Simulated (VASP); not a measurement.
# GaN (r.bp) in VASP: single point with PBEsol

Aim: the single point of GaN (r.bp) with PBEsol.

All numbers are computed with VASP 6.6.1; they aren't measurements. Logs are shortened: lines on timing, memory, paths and dates and some standing lists are left out, and cuts for length are marked.

## (1) The cell of the first run

The cell holds a slab with vacuum, 2 atoms: a = 3.206 Å, b = 3.206 Å, c = 21.400 Å, α = 90.00°, β = 90.00°, γ = 120.00°.

## (2) Single point, PBEsol

INCAR reads:

```
SYSTEM = GaN
  ALGO = Normal
  DIPOL = 0.5 0.5 0.653
  EDIFF = 1E-6
  ENCUT = 520
  GGA = PS
  GGA_COMPAT = .FALSE.
  IDIPOL = 3
  ISIF = 2
  ISMEAR = 0
  LASPH = .TRUE.
  LCHARG = .FALSE.
  LDIPOL = .TRUE.
  LREAL = .FALSE.
  LWAVE = .FALSE.
  NBANDS = 16
  NELM = 120
  NELMDL = -8
  PREC = Accurate
  SIGMA = 0.04
```

KPOINTS reads:

```
k-points
0
G
  12 12 1
  0 0 0
```

POSCAR reads:

```
GaN
1.0
    3.2057221579      0.0000000000      0.0000000000
   -1.6028610789      2.7762368262      0.0000000000
    0.0000000000      0.0000000000     21.4000000000
Ga N
1 1
Direct
    0.3333333333      0.6666666667      0.6531212186
    0.0000000000      0.0000000000      0.6535434272
```

Potentials or basis: VASP PAW PBE potentials, release 64 (Ga_d, N).

Launch:

```sh
> cat potpaw_PBE.64/Ga_d/POTCAR potpaw_PBE.64/N/POTCAR > POTCAR
> mpirun -np 1 vasp_std > vasp.out
```

OUTCAR:

```text
SYSTEM = GaN
   EDIFF = 1E-6
   ENCUT = 520
   GGA = PS
   ISIF = 2
   ISMEAR = 0
   LASPH = .TRUE.
   LREAL = .FALSE.
   NELM = 120
   NELMDL = -8
   PREC = Accurate

 ion  position               nearest neighbor table
   1  0.333  0.667  0.653-   2 1.85   2 1.85   2 1.85
   2  0.000  0.000  0.654-   1 1.85   1 1.85   1 1.85

  LATTYP: Found a hexagonal cell.
 ALAT       =     3.2057221579
 C/A-ratio  =     6.6755629296

  Lattice vectors:

 A1 = (   3.2057221579,   0.0000000000,   0.0000000000)
 A2 = (  -1.6028610789,   2.7762368262,   0.0000000000)
 A3 = (   0.0000000000,   0.0000000000,  21.4000000000)

Analysis of symmetry for initial positions (statically):
=====================================================================
 Subroutine PRICEL returns:
 Original cell was already a primitive cell.

 Routine SETGRP: Setting up the symmetry group for a
 hexagonal supercell.

 Subroutine GETGRP returns: Found  6 space group operations
 (whereof  6 operations were pure point group operations)
 out of a pool of 24 trial point group operations.

The static configuration has the point symmetry C_3v.

Analysis of symmetry for dynamics (positions and initial velocities):
=====================================================================
 Subroutine PRICEL returns:
 Original cell was already a primitive cell.

 Routine SETGRP: Setting up the symmetry group for a
 hexagonal supercell.

 Subroutine GETGRP returns: Found  6 space group operations
 (whereof  6 operations were pure point group operations)
 out of a pool of 24 trial point group operations.

The dynamic configuration has the point symmetry C_3v.

 Subroutine INISYM returns: Found  6 space group operations
 (whereof  6 operations are pure point group operations),
 and found     1 'primitive' translations

----------------------------------------------------------------------------------------

                                     Primitive cell

  volume of cell :     190.4567

  direct lattice vectors                    reciprocal lattice vectors
     3.205722158  0.000000000  0.000000000     0.311942193  0.180099909  0.000000000
    -1.602861079  2.776236826  0.000000000     0.000000000  0.360199818  0.000000000
     0.000000000  0.000000000 21.400000000     0.000000000  0.000000000  0.046728972

  length of vectors
     3.205722158  3.205722158 21.400000000     0.360199818  0.360199818  0.046728972

  position of ions in fractional coordinates (direct lattice)
     0.333333333  0.666666667  0.653121219
     0.000000000  0.000000000  0.653543427

  ion indices of the primitive-cell ions
   primitive index   ion index
                 1           1
                 2           2

----------------------------------------------------------------------------------------

 KPOINTS: k-points

Automatic generation of k-mesh.
 Grid dimensions read from file:
 generate k-points for:   12   12    1

 Generating k-lattice:

  Cartesian coordinates                     Fractional coordinates (reciprocal lattice)
     0.025995183  0.015008326  0.000000000     0.083333333 -0.000000000  0.000000000
     0.000000000  0.030016652  0.000000000     0.000000000  0.083333333  0.000000000
     0.000000000  0.000000000  0.046728972     0.000000000  0.000000000  1.000000000

  Length of vectors
     0.030016652  0.030016652  0.046728972

  Shift w.r.t. Gamma in fractional coordinates (k-lattice)
     0.000000000  0.000000000  0.000000000

 Subroutine IBZKPT returns following result:
 ===========================================

 Found     19 irreducible k-points:

 Following reciprocal coordinates:
            Coordinates               Weight
  0.000000  0.000000  0.000000      1.000000
  0.083333  0.000000  0.000000      6.000000
  0.166667  0.000000  0.000000      6.000000
  0.250000  0.000000  0.000000      6.000000
  0.333333 -0.000000  0.000000      6.000000
  0.416667  0.000000  0.000000      6.000000
[... 11 lines left out ...]
  0.333333  0.250000  0.000000     12.000000
  0.333333  0.333333  0.000000      2.000000
   k-points           NKPTS =     19   k-points in BZ     NKDIM =     19   number of bands    NBANDS=     16
   number of dos      NEDOS =    301   number of ions     NIONS =      2
   total plane-waves  NPLWV =  92160
   dimension x,y,z NGX =    24 NGY =   24 NGZ =  160
   dimension x,y,z NGXF=    48 NGYF=   48 NGZF=  320
   ions per type =               1   1
   NGX,Y,Z   is equivalent  to a cutoff of  12.45, 12.45, 12.43 a.u.
   NGXF,Y,Z  is equivalent  to a cutoff of  24.89, 24.89, 24.86 a.u.
 SYSTEM =  GaN
   PREC   = accura    normal or accurate (medium, high low for compatibility)
   ISTART =      0    job   : 0-new  1-cont  2-samecut
   ICHARG =      2    charge: 1-file 2-atom 10-const
   ISPIN  =      1    spin polarized calculation?
   LNONCOLLINEAR =      F non collinear calculations
   LSORBIT =      F    spin-orbit coupling
   LASPH  =      T    aspherical Exc in radial PAW
   ENCUT  =  520.0 eV  38.22 Ry    6.18 a.u.   5.96  5.96 39.79*2*pi/ulx,y,z
   NELM   =    120;   NELMIN=  2; NELMDL= -8     # of ELM steps
   EDIFF  = 0.1E-05   stopping-criterion for ELM
   LREAL  =      F    real-space projection
   EDIFFG = 0.1E-04   stopping-criterion for IOM
   NSW    =      0    number of steps for IOM
   IBRION =     -1    ionic relax: 0-MD 1-quasi-New 2-CG
   NFREE  =      0    steps in history (QN), initial steepest desc. (CG)
   ISIF   =      2    stress and relaxation
   ISYM   =      2    0-nonsym 1-usesym 2-fastsym
   POTIM  = 0.5000    time-step for ionic-motion
   TEBEG  =    0.0;   TEEND  =   0.0 temperature during run
   PSTRESS=    0.0 pullay stress
   NELECT =      18.0000    total number of electrons
   NUPDOWN=      -1.0000    fix difference up-down
   EMIN   =  10.00;   EMAX   =-10.00  energy-range for DOS
   EFERMI =   0.00;   METHOD = LEGACY
   ISMEAR =     0;   SIGMA  =   0.04  broadening in eV -4-tet -1-fermi 0-gaus
   EFERMI_NEDOS =   21; number of points for ismear=-14 and -15
   IALGO  =     38    algorithm
   IMIX   =      4    mixing-type and parameters
     AMIX     =   0.40;   BMIX     =  1.00
     AMIX_MAG =   1.60;   BMIX_MAG =  1.00
  volume/ion in A,a.u.               =      95.23       642.63
  Fermi-wavevector in a.u.,A,eV,Ry     =   0.745705  1.409178  7.565869  0.556076
  Thomas-Fermi vector in A             =   1.841354
   LORBIT       =      0    0 simple, 1 ext, 2 COOP (PROOUT), +10 PAW based schemes
   GGA     = PS    functional components
   LHFCALC =     F    Hartree Fock is set to
   AEXX    =    0.0000 exact exchange contribution
   IVDW    =     0    specifies the selected vdW correction
   LEPSILON=     F    determine dielectric tensor
   LRPA    =     F    only Hartree local field effects (RPA)
 non-spin polarized calculation
 Gauss-broadening in eV      SIGMA  =   0.04
  energy-cutoff  :      520.00
  volume of cell :      190.46
 maximum number of plane-waves:      5196
 NGX is ok and might be reduce to    24
   NGX = 11   NGY = 11   NGZ = 79

 dipolmoment           0.000000      0.000000     -0.000001 electrons x Angstroem

 number of electron      17.9999992 magnetization

 dipolmoment           0.000000      0.000000      0.002600 electrons x Angstroem

 Free energy of the ion-electron system (eV)
  ---------------------------------------------------
  ext. energy  EPLUGINS =         0.00000000
  ---------------------------------------------------
  free energy    TOTEN  =       -12.24780039 eV

  energy without entropy =      -12.24780039  energy(sigma->0) =      -12.24780039

 E-fermi :  -3.9881     XC(G=0):  -2.0661

 val. band max:       -4.1676240766   @ k =   0.3333   0.3333   0.0000
 cond. band min:      -1.9602084615   @ k =   0.0000   0.0000   0.0000
 fundamental gap:      2.2074156151
 Fermi energy:        -3.9881055607

 k-point     1 :       0.0000    0.0000    0.0000
  band No.  band energies     occupation
      1     -19.4397      2.00000
      2     -17.5079      2.00000
      3     -17.5079      2.00000
      4     -17.2477      2.00000
      5     -17.2477      2.00000
      6     -16.5736      2.00000
[... 8 lines left out ...]
     15       2.9542      0.00000
     16       3.2972      0.00000

 k-point     2 :       0.0833    0.0000    0.0000
  band No.  band energies     occupation
      1     -19.3853      2.00000
      2     -17.5112      2.00000
      3     -17.4879      2.00000
      4     -17.2565      2.00000
      5     -17.2490      2.00000
      6     -16.5369      2.00000
[... 8 lines left out ...]
     15       3.1078      0.00000
     16       3.3640      0.00000

 k-point     3 :       0.1667    0.0000    0.0000
  band No.  band energies     occupation
      1     -19.2411      2.00000
      2     -17.5134      2.00000
      3     -17.4325      2.00000
      4     -17.2801      2.00000
      5     -17.2525      2.00000
      6     -16.4213      2.00000
[... 8 lines left out ...]
     15       3.5358      0.00000
     16       3.5621      0.00000

 k-point     4 :       0.2500    0.0000    0.0000
  band No.  band energies     occupation
      1     -19.0592      2.00000
      2     -17.4995      2.00000
      3     -17.3547      2.00000
      4     -17.3116      2.00000
      5     -17.2572      2.00000
      6     -16.2100      2.00000
[... 8 lines left out ...]
     15       3.9352      0.00000
     16       4.0460      0.00000
[... 229 lines left out ...]
 k-point    17 :       0.2500    0.2500    0.0000
  band No.  band energies     occupation
      1     -18.7562      2.00000
      2     -17.4803      2.00000
      3     -17.3530      2.00000
      4     -17.2860      2.00000
      5     -17.2114      2.00000
      6     -15.3777      2.00000
[... 8 lines left out ...]
     15       5.4544      0.00000
     16       5.6115      0.00000

 k-point    18 :       0.3333    0.2500    0.0000
  band No.  band energies     occupation
      1     -18.7102      2.00000
      2     -17.4702      2.00000
      3     -17.3568      2.00000
      4     -17.2946      2.00000
      5     -17.1992      2.00000
      6     -15.1215      2.00000
[... 8 lines left out ...]
     15       6.3663      0.00000
     16       6.4626      0.00000

 k-point    19 :       0.3333    0.3333    0.0000
  band No.  band energies     occupation
      1     -18.6903      2.00000
      2     -17.4728      2.00000
      3     -17.3542      2.00000
      4     -17.3018      2.00000
      5     -17.1989      2.00000
      6     -15.0158      2.00000
[... 8 lines left out ...]
     15       7.1469      0.00000
     16       7.4892      0.00000

------------------------ aborting loop because EDIFF is reached ----------------------------------------

 vacuum level on the upper side and lower side of the slab       (xc-potential included)        -0.135        -0.185

  FORCE on cell =-STRESS in cart. coord.  units (eV):
  Direction    XX          YY          ZZ          XY          YZ          ZX
  --------------------------------------------------------------------------------------
  -------------------------------------------------------------------------------------
  Total       -0.9093295     -0.9093295     -0.0095524     -0.0000000      0.0000000     -0.0000000
  in kB       -7.6495463     -7.6495463     -0.0803577     -0.0000000      0.0000000     -0.0000000
  external PRESSURE =      -5.1264834 kB  Pullay stress =       0.0000000 kB

 VOLUME and BASIS-vectors are now :
 -----------------------------------------------------------------------------
  energy-cutoff  :      520.00
  volume of cell :      190.46
      direct lattice vectors                 reciprocal lattice vectors
     3.205722158  0.000000000  0.000000000     0.311942193  0.180099909  0.000000000
    -1.602861079  2.776236826  0.000000000     0.000000000  0.360199818  0.000000000
     0.000000000  0.000000000 21.400000000     0.000000000  0.000000000  0.046728972

 POSITION                                       TOTAL-FORCE (eV/Angst)
 -----------------------------------------------------------------------------------
     -0.00000      1.85082     13.97679        -0.000000      0.000000      0.035559
      0.00000      0.00000     13.98583         0.000000     -0.000000     -0.035559
 -----------------------------------------------------------------------------------
    total drift:                               -0.000006      0.000004     -0.000036

  FREE ENERGIE OF THE ION-ELECTRON SYSTEM (eV)
  ---------------------------------------------------
  free  energy   TOTEN  =       -12.2478003888 eV

  energy  without entropy=      -12.2478003888  energy(sigma->0) =      -12.24780039

 vacuum level on the upper side and lower side of the slab         1.112         1.059
```

It took 2.9 min on 1 thread of Intel Xeon 8259CL, shared host; peak memory 0.31 GiB.

Results:

```
Free energy            : -12.2478 eV
Largest force          : 0.036 eV/Å
Band gap on the k mesh : 2.21 eV, indirect (least direct gap 2.52 eV)
```

Forces in eV/Å, atoms in the order of the input:
```
Ga   0.000  0.000  0.036
N    0.000  0.000 -0.036
```

Caveat: the PAW data sets were made with another functional, which shifts forces and pressure a little.
